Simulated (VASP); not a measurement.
# CaPdI6 (P1) in VASP: notebook

The runs below take CaPdI6 through single point, with PBEsol.

Everything below comes from runs of VASP 6.6.1. Logs are shortened: lines on timing, memory, paths and dates and some standing lists are left out, and cuts for length are marked.

## Step 1: The cell of the first run

The typed cell holds 8 atoms: a = 7.340 Å, b = 7.340 Å, c = 8.079 Å, α = 62.98°, β = 90.00°, γ = 60.00°.

## Step 2: Single point, PBEsol

INCAR reads:

```
PREC     = Accurate       # precision mode
ENCUT    = 400            # plane-wave cutoff, eV
EDIFF    = 1E-6           # SCF threshold, eV
ISMEAR   = -1             # smearing method
SIGMA    = 0.15           # smearing width, eV
LREAL    = False          # projectors in reciprocal space
LASPH    = True           # aspherical terms in the spheres
NELM     = 120            # most SCF steps
ALGO     = Normal         # electronic algorithm
ISIF     = 2              # what is computed and relaxed
LWAVE    = False          # write WAVECAR
LCHARG   = False          # write CHGCAR
GGA      = PS             # functional
NBANDS   = 41             # bands
GGA_COMPAT= False
```

KPOINTS reads:

```
Automatic mesh
0
Gamma
  3 3 2
```

POSCAR reads:

```
CaPdI6
1.0
    3.6702431100      6.3570475400      0.0000020000
   -3.6702431100      6.3570475400      0.0000020000
   -3.6702431100      2.1190136800      6.8784616700
Ca I Pd
1 6 1
Direct
    0.4970182752      0.0052679525      0.4999960980
    0.2492841932      0.8433931040      0.7893193384
    0.9044358199      0.4590236322      0.7927322321
    0.6350303131      0.1174971161      0.7896416024
    0.7543538372      0.1497626256      0.2120499120
    0.0955294116      0.5421001252      0.2063680504
    0.3624406521      0.8849432102      0.2089427221
   -0.0001577184      0.0019275695      0.0011297579
```

Potentials or basis: VASP PAW PBE potentials, release 64 (Ca_sv, I, Pd).

Command:

```console
cat potpaw_PBE.64/Ca_sv/POTCAR potpaw_PBE.64/I/POTCAR potpaw_PBE.64/Pd/POTCAR > POTCAR
mpirun -np 1 vasp_std > vasp.out
```

OUTCAR:

```text
PREC = Accurate
   ENCUT = 400
   EDIFF = 1E-6
   ISMEAR = -1
   LREAL = False
   LASPH = True
   NELM = 120
   ISIF = 2
   GGA = PS

 ion  position               nearest neighbor table
   1  0.497  0.005  0.500-   6 3.12   4 3.13   2 3.13   5 3.14   3 3.16   7 3.17
   2  0.249  0.843  0.789-   8 2.70   1 3.13
   3  0.904  0.459  0.793-   8 2.66   1 3.16
   4  0.635  0.117  0.790-   8 2.69   1 3.13
   5  0.754  0.150  0.212-   8 2.66   1 3.14
   6  0.096  0.542  0.206-   8 2.68   1 3.12
   7  0.362  0.885  0.209-   8 2.65   1 3.17
   8  1.000  0.002  0.001-   7 2.65   5 2.66   3 2.66   6 2.68   4 2.69   2 2.70

  LATTYP: Found a trigonal (rhomboedric) cell.
 ALAT       =     8.0792412025
 COS(alpha) =     0.5872581453

  Lattice vectors:

 A1 = (  -3.6702431100,   2.1190136800,   6.8784616700)
 A2 = (   0.0000000000,  -4.2380338600,   6.8784596700)
 A3 = (   3.6702431100,   2.1190136800,   6.8784616700)

Analysis of symmetry for initial positions (statically):
=====================================================================
 Subroutine PRICEL returns:
 Original cell was already a primitive cell.

 Routine SETGRP: Setting up the symmetry group for a
 trigonal (rhombohedral) supercell.

 Subroutine GETGRP returns: Found  1 space group operations
 (whereof  1 operations were pure point group operations)
 out of a pool of 12 trial point group operations.

The static configuration has the point symmetry C_1 .

Analysis of symmetry for dynamics (positions and initial velocities):
=====================================================================
 Subroutine PRICEL returns:
 Original cell was already a primitive cell.

 Routine SETGRP: Setting up the symmetry group for a
 trigonal (rhombohedral) supercell.

 Subroutine GETGRP returns: Found  1 space group operations
 (whereof  1 operations were pure point group operations)
 out of a pool of 12 trial point group operations.

The dynamic configuration has the point symmetry C_1 .

 Subroutine INISYM returns: Found  1 space group operations
 (whereof  1 operations are pure point group operations),
 and found     1 'primitive' translations

----------------------------------------------------------------------------------------

                                     Primitive cell

  volume of cell :     320.9753

  direct lattice vectors                    reciprocal lattice vectors
     3.670243110  6.357047540  0.000002000     0.136230758  0.078652849  0.048460477
    -3.670243110  6.357047540  0.000002000    -0.136230758  0.078652895 -0.096920880
    -3.670243110  2.119013680  6.878461670     0.000000000 -0.000000046  0.145381358

  length of vectors
     7.340486218  7.340486218  8.079241203     0.164601057  0.184766757  0.145381358

  position of ions in fractional coordinates (direct lattice)
     0.497018275  0.005267952  0.499996098
     0.249284193  0.843393104  0.789319338
     0.904435820  0.459023632  0.792732232
     0.635030313  0.117497116  0.789641602
     0.754353837  0.149762626  0.212049912
     0.095529412  0.542100125  0.206368050
     0.362440652  0.884943210  0.208942722
     0.999842282  0.001927569  0.001129758

  ion indices of the primitive-cell ions
   primitive index   ion index
                 1           1
                 2           2
                 3           3
                 4           4
                 5           5
                 6           6
                 7           7
                 8           8

----------------------------------------------------------------------------------------

 KPOINTS: Automatic mesh

Automatic generation of k-mesh.
[... 18 lines left out ...]
|           W    W    AA    RRRRR   N    N  II  N    N   GGGG   !!!           |
|           W    W   A  A   R    R  NN   N  II  NN   N  G    G  !!!           |
|           W    W  A    A  R    R  N N  N  II  N N  N  G       !!!           |
|           W WW W  AAAAAA  RRRRR   N  N N  II  N  N N  G  GGG   !            |
|           WW  WW  A    A  R   R   N   NN  II  N   NN  G    G                |
|           W    W  A    A  R    R  N    N  II  N    N   GGGG   !!!           |
|                                                                             |
|     Your reciprocal lattice and k-lattice belong to different lattice       |
|     classes:                                                                |
|                                                                             |
|        The reciprocal lattice is rhombohedral (trigonal),                   |
|        whereas your k-lattice is base-centered monoclinic.                  |
|                                                                             |
|     Results are often still useful ...                                      |
|                                                                             |
 -----------------------------------------------------------------------------

 WARNING: IBZKPT: internal override: KBLOWUP is changed to .FALSE.
      ... skipping the blow-up phase ...

 Subroutine IBZKPT returns following result:
 ===========================================

 Found     10 irreducible k-points:

 Following reciprocal coordinates:
            Coordinates               Weight
  0.000000  0.000000  0.000000      1.000000
  0.333333  0.000000  0.000000      2.000000
  0.000000  0.333333  0.000000      2.000000
  0.333333  0.333333  0.000000      2.000000
 -0.333333  0.333333  0.000000      2.000000
 -0.000000 -0.000000  0.500000      1.000000
  0.333333  0.000000  0.500000      2.000000
  0.000000  0.333333  0.500000      2.000000
  0.333333  0.333333  0.500000      2.000000
 -0.333333  0.333333  0.500000      2.000000
   k-points           NKPTS =     10   k-points in BZ     NKDIM =     10   number of bands    NBANDS=     41
   number of dos      NEDOS =    301   number of ions     NIONS =      8
   total plane-waves  NPLWV = 124416
   dimension x,y,z NGX =    48 NGY =   48 NGZ =   54
   dimension x,y,z NGXF=    96 NGYF=   96 NGZF=  108
   ions per type =               1   6   1
   NGX,Y,Z   is equivalent  to a cutoff of  10.87, 10.87, 11.11 a.u.
   NGXF,Y,Z  is equivalent  to a cutoff of  21.74, 21.74, 22.22 a.u.
 SYSTEM =  unknown system
   PREC   = accura    normal or accurate (medium, high low for compatibility)
   ISTART =      0    job   : 0-new  1-cont  2-samecut
   ICHARG =      2    charge: 1-file 2-atom 10-const
   ISPIN  =      1    spin polarized calculation?
   LNONCOLLINEAR =      F non collinear calculations
   LSORBIT =      F    spin-orbit coupling
   LASPH  =      T    aspherical Exc in radial PAW
   ENCUT  =  400.0 eV  29.40 Ry    5.42 a.u.  11.97 11.97 13.18*2*pi/ulx,y,z
   NELM   =    120;   NELMIN=  2; NELMDL= -5     # of ELM steps
   EDIFF  = 0.1E-05   stopping-criterion for ELM
   LREAL  =      F    real-space projection
   EDIFFG = 0.1E-04   stopping-criterion for IOM
   NSW    =      0    number of steps for IOM
   IBRION =     -1    ionic relax: 0-MD 1-quasi-New 2-CG
   NFREE  =      0    steps in history (QN), initial steepest desc. (CG)
   ISIF   =      2    stress and relaxation
   ISYM   =      2    0-nonsym 1-usesym 2-fastsym
   POTIM  = 0.5000    time-step for ionic-motion
   TEBEG  =    0.0;   TEEND  =   0.0 temperature during run
   PSTRESS=    0.0 pullay stress
   NELECT =      62.0000    total number of electrons
   NUPDOWN=      -1.0000    fix difference up-down
   EMIN   =  10.00;   EMAX   =-10.00  energy-range for DOS
   EFERMI =   0.00;   METHOD = LEGACY
   ISMEAR =    -1;   SIGMA  =   0.15  broadening in eV -4-tet -1-fermi 0-gaus
   EFERMI_NEDOS =   21; number of points for ismear=-14 and -15
   IALGO  =     38    algorithm
   IMIX   =      4    mixing-type and parameters
     AMIX     =   0.40;   BMIX     =  1.00
     AMIX_MAG =   1.60;   BMIX_MAG =  1.00
  volume/ion in A,a.u.               =      40.12       270.76
  Fermi-wavevector in a.u.,A,eV,Ry     =   0.946342  1.788327 12.184882  0.895564
  Thomas-Fermi vector in A             =   2.074331
   LORBIT       =      0    0 simple, 1 ext, 2 COOP (PROOUT), +10 PAW based schemes
   GGA     = PS    functional components
   LHFCALC =     F    Hartree Fock is set to
   AEXX    =    0.0000 exact exchange contribution
   IVDW    =     0    specifies the selected vdW correction
   LEPSILON=     F    determine dielectric tensor
   LRPA    =     F    only Hartree local field effects (RPA)
 non-spin polarized calculation
  energy-cutoff  :      400.00
  volume of cell :      320.98
 maximum number of plane-waves:      5844
   NGX = 23   NGY = 23   NGZ = 27

 number of electron      61.9999997 magnetization

 Free energy of the ion-electron system (eV)
  ---------------------------------------------------
  ext. energy  EPLUGINS =         0.00000000
  ---------------------------------------------------
  free energy    TOTEN  =       -22.74491983 eV

  energy without entropy =      -22.41582090  energy(sigma->0) =      -22.58037036

 E-fermi :   2.2373     XC(G=0):  -8.1246

 val. band max:        1.8963146603   @ k =   0.3333   0.3333   0.0000
 cond. band min:       2.5089364138   @ k =   0.0000   0.3333   0.0000
 fundamental gap:      0.6126217535
 Fermi energy:         2.2373022361

 k-point     1 :       0.0000    0.0000    0.0000
  band No.  band energies     occupation
      1     -38.3517      2.00000
      2     -19.4521      2.00000
      3     -19.4510      2.00000
      4     -19.4231      2.00000
      5     -10.4733      2.00000
      6      -9.6065      2.00000
[... 429 lines left out ...]
     40       7.4662      0.00000
     41       7.9827      0.00000

------------------------ aborting loop because EDIFF is reached ----------------------------------------

  FORCE on cell =-STRESS in cart. coord.  units (eV):
  Direction    XX          YY          ZZ          XY          YZ          ZX
  --------------------------------------------------------------------------------------
  -------------------------------------------------------------------------------------
  Total       -0.9556965     -0.7957410     -0.2713895      0.0624910     -0.0243697      0.0854652
  in kB       -4.7704464     -3.9720141     -1.3546652      0.3119296     -0.1216436      0.4266075
  external PRESSURE =      -3.3657086 kB  Pullay stress =       0.0000000 kB

 VOLUME and BASIS-vectors are now :
 -----------------------------------------------------------------------------
  energy-cutoff  :      400.00
  volume of cell :      320.98
      direct lattice vectors                 reciprocal lattice vectors
     3.670243110  6.357047540  0.000002000     0.136230758  0.078652849  0.048460477
    -3.670243110  6.357047540  0.000002000    -0.136230758  0.078652895 -0.096920880
    -3.670243110  2.119013680  6.878461670     0.000000000 -0.000000046  0.145381358

 POSITION                                       TOTAL-FORCE (eV/Angst)
 -----------------------------------------------------------------------------------
     -0.03026      4.25256      3.43920         0.044069     -0.045360      0.015641
     -5.07752      8.61878      5.42930         0.068581     -0.055682     -0.239141
     -1.27475     10.34739      5.45278        -0.020507      0.219851     -0.333668
     -0.99870      6.45711      5.43152        -0.162137     -0.048282     -0.263822
      1.44072      6.19685      1.45858        -0.267170      0.098774      0.338046
     -2.39644      4.49074      1.41950        -0.027529     -0.192809      0.292228
     -2.68458      8.37243      1.43721         0.180795      0.187311      0.350710
      3.65844      6.37069      0.00777         0.183899     -0.163802     -0.159995
 -----------------------------------------------------------------------------------
    total drift:                               -0.000004      0.000265     -0.000110

  FREE ENERGIE OF THE ION-ELECTRON SYSTEM (eV)
  ---------------------------------------------------
  free  energy   TOTEN  =       -22.7449198293 eV

  energy  without entropy=      -22.4158209003  energy(sigma->0) =      -22.58037036
```

Run time: 3 min. Hardware: 1 thread of Intel Xeon (Emerald Rapids), shared host; peak memory 0.38 GiB.

Results:

```yaml
Free_energy: -22.7449 eV
Pressure: -0.3 GPa
Largest_force: 0.442 eV/Å
Band_gap_on_the_k_mesh: 0.61 eV (least direct gap 0.72 eV)
```

Forces on the atoms (eV/Å):
```
Ca   0.044 -0.045  0.016
I    0.069 -0.056 -0.239
I   -0.021  0.220 -0.334
I   -0.162 -0.048 -0.264
I   -0.267  0.099  0.338
I   -0.028 -0.193  0.292
I    0.181  0.187  0.351
Pd   0.184 -0.164 -0.160
```

Caveat: the k points lie up to 0.46 Å⁻¹ apart; the PAW data sets were made with another functional, which shifts forces and pressure a little; spin-orbit coupling is left out, which moves the levels of the heavy elements. A k mesh can miss the band edges.

## Step 3: Single point, PBEsol

INCAR reads:

```
PREC = Accurate ; ENCUT = 400
EDIFF = 1E-6 ; ISMEAR = -1
SIGMA = 0.15 ; LREAL = False
LASPH = True ; NELM = 120
ALGO = Normal ; ISIF = 2
LWAVE = False ; LCHARG = True
GGA = PS ; LELF = True
LVHAR = True ; NBANDS = 41
GGA_COMPAT = False
```

KPOINTS is that of step 2.

POSCAR reads:

```
CaPdI6
1.0
    3.6702431100      6.3570475400      0.0000020000
   -3.6702431100      6.3570475400      0.0000020000
   -3.6702431100      2.1190136800      6.8784616700
Ca I Pd
1 6 1
Direct
    0.4938431515      0.0108145481      0.5000184861
    0.2495705278      0.8406197382      0.7884572278
    0.9038184015      0.4592466353      0.7954959316
    0.6338422842      0.1203447640      0.7891138676
    0.7579162715      0.1452416712      0.2144394000
    0.0960859882      0.5431336089      0.2026134314
    0.3609701595      0.8847234729      0.2079922194
   -0.0003089646      0.0039050853      0.0022441054
```

Potentials or basis: VASP PAW PBE potentials, release 64 (Ca_sv, I, Pd).

Command:

```console
cat potpaw_PBE.64/Ca_sv/POTCAR potpaw_PBE.64/I/POTCAR potpaw_PBE.64/Pd/POTCAR > POTCAR
mpirun -np 1 vasp_std > vasp.out
```

Run time: 2.5 min. Hardware: 1 thread of Intel Xeon (Emerald Rapids), shared host; peak memory 0.39 GiB.

It converged, with:

| Property | Result |
| --- | --- |
| Free energy | -22.7173 eV |
| Pressure | -0.3 GPa |
| Largest force | 0.595 eV/Å |
| Band gap on the k mesh | 0.61 eV (least direct gap 0.72 eV) |

Forces in eV/Å, atoms in the order of the input:
```
Ca   0.087 -0.089  0.032
I   -0.013 -0.010 -0.214
I   -0.054  0.262 -0.391
I   -0.167 -0.022 -0.252
I   -0.382  0.100  0.411
I   -0.043 -0.205  0.310
I    0.211  0.308  0.429
Pd   0.362 -0.342 -0.325
```

Stress tensor (GPa, compression positive):
```
-0.43  0.08  0.07
 0.08 -0.29 -0.03
 0.07 -0.03 -0.04
```

Levels at points of the mesh, in eV from the valence-band top:
```csv
k point,band 27,band 28,band 29,band 30,band 31,band 32,band 33,band 34,band 35,band 36
"(0.00, 0.00, 0.00)",-0.24,-0.18,-0.06,-0.05,-0.04,0.68,0.71,4.02,4.26,4.27
"(0.00, 0.00, 0.50)",-0.75,-0.21,-0.18,-0.16,-0.14,0.79,0.82,4.22,4.24,4.24
```

Caveat: the k points lie up to 0.46 Å⁻¹ apart; the PAW data sets were made with another functional, which shifts forces and pressure a little; spin-orbit coupling is left out, which moves the levels of the heavy elements.
